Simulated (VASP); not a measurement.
# Be2S (P6_3/mmc) in VASP: relaxation of cell and atoms with PBE

Aim: the relaxation of cell and atoms of Be2S with PBE.

All numbers are computed with VASP 6.6.1; they aren't measurements. Logs are shortened: lines on timing, memory, paths and dates and some standing lists are left out, and cuts for length are marked.

### 1 The cell of the first run

It takes space group P6_3/mmc (No. 194, hexagonal). Conventional cell: a = 3.300 Å, b = 3.300 Å, c = 7.700 Å, α = 90.00°, β = 90.00°, γ = 120.00°. Within 2.8 Å of Be (site symmetry 3m) lie 3 S at 2.10 Å and 4 Be at 2.10 to 2.59 Å. S (site symmetry -3m) has 6 Be at 2.10 Å within 2.8 Å.

### 2 Relaxation of cell and atoms, PBE

File INCAR:

```
SYSTEM = Be2S
  PREC = Accurate
  ENCUT = 600
  EDIFF = 1E-7
  ISMEAR = 0
  SIGMA = 0.2
  LREAL = .FALSE.
  LASPH = .TRUE.
  NELM = 120
  ALGO = Normal
  ISIF = 3
  LWAVE = .FALSE.
  LCHARG = .FALSE.
  GGA = PE
  IBRION = 2
  NSW = 36
  EDIFFG = -0.08
  GGA_COMPAT = .FALSE.
  NELMIN = 4
```

File KPOINTS:

```
regular mesh
0
G
  6 6 2
  0 0 0
```

File POSCAR:

```
Be2S
1.0
    3.3000000000      0.0000000000      0.0000000000
   -1.6500000000      2.8578838300      0.0000000000
    0.0000000000      0.0000000000      7.7000000000
Be S
4 2
Direct
    0.3333333300      0.6666666700      0.3864000000
    0.6666666700      0.3333333300      0.6136000000
    0.3333333300      0.6666666700      0.1136000000
    0.6666666700      0.3333333300      0.8864000000
    0.0000000000      0.0000000000      0.5000000000
    0.0000000000      0.0000000000      0.0000000000
```

Potentials or basis: VASP PAW PBE potentials, release 64 (Be, S).

Command:

```console
cat potpaw_PBE.64/Be/POTCAR potpaw_PBE.64/S/POTCAR > POTCAR
mpirun -np 1 vasp_std > vasp.out
```

OUTCAR:

```text
SYSTEM = Be2S
   PREC = Accurate
   ENCUT = 600
   EDIFF = 1E-7
   ISMEAR = 0
   LREAL = .FALSE.
   LASPH = .TRUE.
   NELM = 120
   ISIF = 3
   GGA = PE
   IBRION = 2
   NSW = 36
   EDIFFG = -0.08
   NELMIN = 4

 ion  position               nearest neighbor table
   1  0.333  0.667  0.386-   5 2.10   5 2.10   5 2.10   3 2.10
   2  0.667  0.333  0.614-   5 2.10   5 2.10   5 2.10   4 2.10
   3  0.333  0.667  0.114-   6 2.10   6 2.10   6 2.10   1 2.10
   4  0.667  0.333  0.886-   6 2.10   6 2.10   6 2.10   2 2.10
   5  0.000  0.000  0.500-   1 2.10   2 2.10   1 2.10   2 2.10   2 2.10   1 2.10
   6  0.000  0.000  0.000-   3 2.10   4 2.10   3 2.10   4 2.10   4 2.10   3 2.10

  LATTYP: Found a hexagonal cell.
 ALAT       =     3.3000000000
 C/A-ratio  =     2.3333333333

  Lattice vectors:

 A1 = (   3.3000000000,   0.0000000000,   0.0000000000)
 A2 = (  -1.6500000000,   2.8578838300,   0.0000000000)
 A3 = (   0.0000000000,   0.0000000000,   7.7000000000)

Analysis of symmetry for initial positions (statically):
=====================================================================
 Subroutine PRICEL returns:
 Original cell was already a primitive cell.

 Routine SETGRP: Setting up the symmetry group for a
 hexagonal supercell.

 Subroutine GETGRP returns: Found 24 space group operations
 (whereof 12 operations were pure point group operations)
 out of a pool of 24 trial point group operations.

The static configuration has the point symmetry D_3d.
 The point group associated with its full space group is D_6h.

Analysis of symmetry for dynamics (positions and initial velocities):
=====================================================================
 Subroutine PRICEL returns:
 Original cell was already a primitive cell.

 Routine SETGRP: Setting up the symmetry group for a
 hexagonal supercell.

 Subroutine GETGRP returns: Found 24 space group operations
 (whereof 12 operations were pure point group operations)
 out of a pool of 24 trial point group operations.

The dynamic configuration has the point symmetry D_3d.
 The point group associated with its full space group is D_6h.

 Subroutine INISYM returns: Found 24 space group operations
 (whereof 12 operations are pure point group operations),
 and found     1 'primitive' translations

----------------------------------------------------------------------------------------

                                     Primitive cell

  volume of cell :      72.6188

  direct lattice vectors                    reciprocal lattice vectors
     3.300000000  0.000000000  0.000000000     0.303030303  0.174954627  0.000000000
    -1.650000000  2.857883830  0.000000000     0.000000000  0.349909254  0.000000000
     0.000000000  0.000000000  7.700000000     0.000000000  0.000000000  0.129870130

  length of vectors
     3.300000000  3.299999998  7.700000000     0.349909254  0.349909254  0.129870130

  position of ions in fractional coordinates (direct lattice)
     0.333333330  0.666666670  0.386400000
     0.666666670  0.333333330  0.613600000
     0.333333330  0.666666670  0.113600000
     0.666666670  0.333333330  0.886400000
     0.000000000  0.000000000  0.500000000
     0.000000000  0.000000000  0.000000000

  ion indices of the primitive-cell ions
   primitive index   ion index
                 1           1
                 2           2
                 3           3
                 4           4
                 5           5
                 6           6

----------------------------------------------------------------------------------------

 KPOINTS: regular mesh

Automatic generation of k-mesh.
 Grid dimensions read from file:
 generate k-points for:    6    6    2

 Generating k-lattice:

  Cartesian coordinates                     Fractional coordinates (reciprocal lattice)
     0.050505051  0.029159105  0.000000000     0.166666667  0.000000000  0.000000000
     0.000000000  0.058318209  0.000000000     0.000000000  0.166666667  0.000000000
     0.000000000  0.000000000  0.064935065     0.000000000  0.000000000  0.500000000

  Length of vectors
     0.058318209  0.058318209  0.064935065

  Shift w.r.t. Gamma in fractional coordinates (k-lattice)
     0.000000000  0.000000000  0.000000000

 Subroutine IBZKPT returns following result:
 ===========================================

 Found     14 irreducible k-points:

 Following reciprocal coordinates:
            Coordinates               Weight
  0.000000  0.000000  0.000000      1.000000
  0.166667  0.000000  0.000000      6.000000
  0.333333  0.000000  0.000000      6.000000
  0.500000  0.000000  0.000000      3.000000
  0.166667  0.166667  0.000000      6.000000
  0.333333  0.166667  0.000000     12.000000
  0.333333  0.333333  0.000000      2.000000
  0.000000  0.000000  0.500000      1.000000
  0.166667  0.000000  0.500000      6.000000
  0.333333  0.000000  0.500000      6.000000
  0.500000  0.000000  0.500000      3.000000
  0.166667  0.166667  0.500000      6.000000
  0.333333  0.166667  0.500000     12.000000
  0.333333  0.333333  0.500000      2.000000
   k-points           NKPTS =     14   k-points in BZ     NKDIM =     14   number of bands    NBANDS=     14
   number of dos      NEDOS =    301   number of ions     NIONS =      6
   total plane-waves  NPLWV =  50176
   dimension x,y,z NGX =    28 NGY =   28 NGZ =   64
   dimension x,y,z NGXF=    56 NGYF=   56 NGZF=  128
   ions per type =               4   2
   NGX,Y,Z   is equivalent  to a cutoff of  14.11, 14.11, 13.82 a.u.
   NGXF,Y,Z  is equivalent  to a cutoff of  28.21, 28.21, 27.64 a.u.
 SYSTEM =  Be2S
   PREC   = accura    normal or accurate (medium, high low for compatibility)
   ISTART =      0    job   : 0-new  1-cont  2-samecut
   ICHARG =      2    charge: 1-file 2-atom 10-const
   ISPIN  =      1    spin polarized calculation?
   LNONCOLLINEAR =      F non collinear calculations
   LSORBIT =      F    spin-orbit coupling
   LASPH  =      T    aspherical Exc in radial PAW
   ENCUT  =  600.0 eV  44.10 Ry    6.64 a.u.   6.59  6.59 15.38*2*pi/ulx,y,z
   NELM   =    120;   NELMIN=  4; NELMDL= -5     # of ELM steps
   EDIFF  = 0.1E-06   stopping-criterion for ELM
   LREAL  =      F    real-space projection
   EDIFFG = -.8E-01   stopping-criterion for IOM
   NSW    =     36    number of steps for IOM
   IBRION =      2    ionic relax: 0-MD 1-quasi-New 2-CG
   NFREE  =      1    steps in history (QN), initial steepest desc. (CG)
   ISIF   =      3    stress and relaxation
   ISYM   =      2    0-nonsym 1-usesym 2-fastsym
   POTIM  = 0.5000    time-step for ionic-motion
   TEBEG  =    0.0;   TEEND  =   0.0 temperature during run
   PSTRESS=    0.0 pullay stress
   NELECT =      20.0000    total number of electrons
   NUPDOWN=      -1.0000    fix difference up-down
   EMIN   =  10.00;   EMAX   =-10.00  energy-range for DOS
   EFERMI =   0.00;   METHOD = LEGACY
   ISMEAR =     0;   SIGMA  =   0.20  broadening in eV -4-tet -1-fermi 0-gaus
   EFERMI_NEDOS =   21; number of points for ismear=-14 and -15
   IALGO  =     38    algorithm
   IMIX   =      4    mixing-type and parameters
     AMIX     =   0.40;   BMIX     =  1.00
     AMIX_MAG =   1.60;   BMIX_MAG =  1.00
  volume/ion in A,a.u.               =      12.10        81.68
  Fermi-wavevector in a.u.,A,eV,Ry     =   1.065128  2.012800 15.435774  1.134497
  Thomas-Fermi vector in A             =   2.200669
   LORBIT       =      0    0 simple, 1 ext, 2 COOP (PROOUT), +10 PAW based schemes
   GGA     = PE    functional components
   LHFCALC =     F    Hartree Fock is set to
   AEXX    =    0.0000 exact exchange contribution
   IVDW    =     0    specifies the selected vdW correction
   LEPSILON=     F    determine dielectric tensor
   LRPA    =     F    only Hartree local field effects (RPA)
 conjugate gradient relaxation of ions
 non-spin polarized calculation
 Gauss-broadening in eV      SIGMA  =   0.20
  energy-cutoff  :      600.00
  volume of cell :       72.62
 maximum number of plane-waves:      2446
 NGX is ok and might be reduce to    28

--------------------------------------- Ionic step        1  -------------------------------------------

 number of electron      19.9999999 magnetization

 Free energy of the ion-electron system (eV)
  ---------------------------------------------------
  ext. energy  EPLUGINS =         0.00000000
  ---------------------------------------------------
  free energy    TOTEN  =       -21.72193560 eV

  energy without entropy =      -21.69492805  energy(sigma->0) =      -21.70843183

 E-fermi :   6.9135     XC(G=0): -10.0220

 val. band max:        6.8717741707   @ k =   0.5000   0.0000   0.5000
 cond. band min:       6.9368447488   @ k =   0.5000   0.0000   0.0000
 fundamental gap:      0.0650705781
 Fermi energy:         6.9134901499

 k-point     1 :       0.0000    0.0000    0.0000
  band No.  band energies     occupation
      1     -10.5366      2.00000
      2     -10.2935      2.00000
      3      -1.4572      2.00000
      4       1.2713      2.00000
      5       2.5491      2.00000
      6       2.5491      2.00000
      7       2.7246      2.00000
      8       2.7246      2.00000
      9       3.8835      2.00000
     10       7.8156      0.00000
     11       7.8156      0.00000
     12       8.5373      0.00000
     13       8.6012      0.00000
     14       8.6013      0.00000
[... 496 lines left out ...]
  energy  without entropy=      -22.8214543851  energy(sigma->0) =      -22.82256514

--------------------------------------- Ionic step        8  -------------------------------------------

 number of electron      20.0000002 magnetization

 Free energy of the ion-electron system (eV)
  ---------------------------------------------------
  ext. energy  EPLUGINS =         0.00000000
  ---------------------------------------------------
  free energy    TOTEN  =       -22.87376573 eV

  energy without entropy =      -22.87182430  energy(sigma->0) =      -22.87279502

 E-fermi :   5.4113     XC(G=0):  -9.5688

 val. band max:        5.1039520757   @ k =   0.1667   0.0000   0.0000
 cond. band min:       5.7069473411   @ k =   0.3333   0.3333   0.5000
 fundamental gap:      0.6029952654
 Fermi energy:         5.4112977515

 k-point     1 :       0.0000    0.0000    0.0000
  band No.  band energies     occupation
      1     -10.7026      2.00000
      2     -10.6041      2.00000
      3      -2.3812      2.00000
      4      -0.7022      2.00000
      5       1.5912      2.00000
      6       3.0121      2.00000
      7       3.0121      2.00000
      8       3.0939      2.00000
      9       3.0939      2.00000
     10       5.0632      1.98617
     11       8.6342      0.00000
     12       8.6342      0.00000
     13       8.8519      0.00000
     14       8.9053      0.00000
[... 252 lines left out ...]
  FREE ENERGIE OF THE ION-ELECTRON SYSTEM (eV)
  ---------------------------------------------------
  free  energy   TOTEN  =       -22.8737657283 eV

  energy  without entropy=      -22.8718243032  energy(sigma->0) =      -22.87279502

 reached required accuracy - stopping structural energy minimisation
```

Run time: 3.4 min. Hardware: 1 thread of Intel Xeon 8481C, shared host; peak memory 0.21 GiB.

What came out:

| Property | Result |
| --- | --- |
| Free energy | -22.8738 eV |
| Relaxed volume | 13.79 Å³/atom |
| Relaxed cell | a = 3.257 Å, b = 3.257 Å, c = 9.005 Å, α = 90.00°, β = 90.00°, γ = 120.00° |
| Space group after relaxing (to 0.1 Å) | P6_3/mmc (No. 194) |
| Energy gained by relaxing | 192.0 meV/atom |
| Ionic steps | 8 |
| Pressure after relaxing | 0.3 GPa |
| Largest force after relaxing | 0.044 eV/Å |
| Band gap on the k mesh | 0.60 eV (least direct gap 0.83 eV) |

Forces on the atoms (eV/Å):
```
Be   0.000  0.000  0.044
Be   0.000  0.000 -0.044
Be   0.000  0.000 -0.044
Be   0.000  0.000  0.044
S    0.000  0.000  0.000
S    0.000  0.000  0.000
```

Step by step:
| step | energy change (eV) | largest force (eV/Å) | pressure (GPa) | volume (Å³) |
| --- | --- | --- | --- | --- |
| 1 | 0.0000 | 1.7119 | 11.94 | 72.62 |
| 2 | -0.7230 | 0.3297 | 0.76 | 82.51 |
| 3 | -0.7462 | 0.0544 | -0.84 | 84.83 |
| 4 | -0.9700 | 0.2184 | -1.89 | 86.04 |
| 5 | -1.0176 | 0.0161 | -4.36 | 88.26 |
| 6 | -1.0979 | 0.1580 | -3.12 | 87.23 |
| 7 | -1.1017 | 0.1385 | -3.31 | 87.40 |
| 8 | -1.1518 | 0.0436 | 0.27 | 82.74 |

Final structure:
```
CELL_PARAMETERS angstrom
3.25718 0.00000 0.00000
-1.62859 2.82080 0.00000
0.00000 0.00000 9.00493
ATOMIC_POSITIONS crystal
Be 0.33333 0.66667 0.36612
Be 0.66667 0.33333 0.63388
Be 0.33333 0.66667 0.13388
Be 0.66667 0.33333 0.86612
S 0.00000 0.00000 0.50000
S 0.00000 0.00000 0.00000
```

Levels at points of the mesh, in eV from the valence-band top:
```csv
k point,band 8,band 9,band 10,band 11,band 12,band 13
"(0.00, 0.00, 0.00)",-2.01,-2.01,-0.04,3.53,3.53,3.75
"(0.50, 0.00, 0.00)",-3.73,-1.85,-0.18,0.65,1.28,1.84
"(0.00, 0.00, 0.50)",-2.05,-1.74,-1.74,3.79,3.79,3.89
"(0.50, 0.00, 0.50)",-3.81,-1.22,-1.22,1.61,1.61,1.83
```

Caveat: a cell axis changed by over 15 % at a fixed basis, so the end point is rough; the relaxation stopped at a loose force limit of 0.08 eV/Å, so its end isn't a converged minimum. A k mesh can miss the band edges.
